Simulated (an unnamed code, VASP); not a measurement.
**Si2C in VASP and in the unnamed code**

```
Si C
1.0
     4.03000    0.00000    0.00000
    -2.01500    3.49008    0.00000
     0.00000    0.00000    7.37339
Si C
4 2
Direct
  0.33333 0.66667 0.74155
  0.33333 0.66667 0.25845
  0.66667 0.33333 0.74155
  0.66667 0.33333 0.25845
  0.33333 0.66667 0.00000
  0.66667 0.33333 0.00000
```

Alike in both runs: task relaxation of cell and atoms; functional PBE; k mesh 6 × 6 × 4; occupations gaussian, width 0.1 eV; no spin polarisation.

```csv
,VASP,unnamed code
version,VASP 6.6.1,unnamed code
potentials or method,"VASP PAW PBE potentials, release 64 (Si, C_h)","scalar-relativistic, plane waves, PAW"
plane-wave cutoff (eV),1300,420
valence electrons in the cell,24,24
```

```csv
,VASP,unnamed code,unnamed code less VASP
"gap on the k mesh at the Fermi level, each at its own relaxed structure (eV)",none,none,-
relaxed volume (Å³/atom),17.34,16.91,-0.433
relaxed length of the cell vector where the two differ most in proportion (Å),7.320,7.171,-0.1493
```

A gap of «none» marks a metal or a gap that the smearing closes.

Run times:

|  | VASP | unnamed code |
| --- | --- | --- |
| wall time | not given | 12 s |
| run on | 1 core | 1 thread |
| processor | Intel Xeon Platinum 8488C (Sapphire Rapids) | Arm Neoverse V1 |
| launch command | `mpirun -np 1 vasp_std > vasp.out` | `dft run input.yaml --threads 1 --pin off --max-ram 2560MiB --backend cpu --events-out ev --progress --plain --runs-dir out` |

Each run was timed once on a shared host, so it is rough. The unnamed code's time covers its whole relaxation, of 4 steps. The unnamed code was a development build. These times show the scale of the cost.
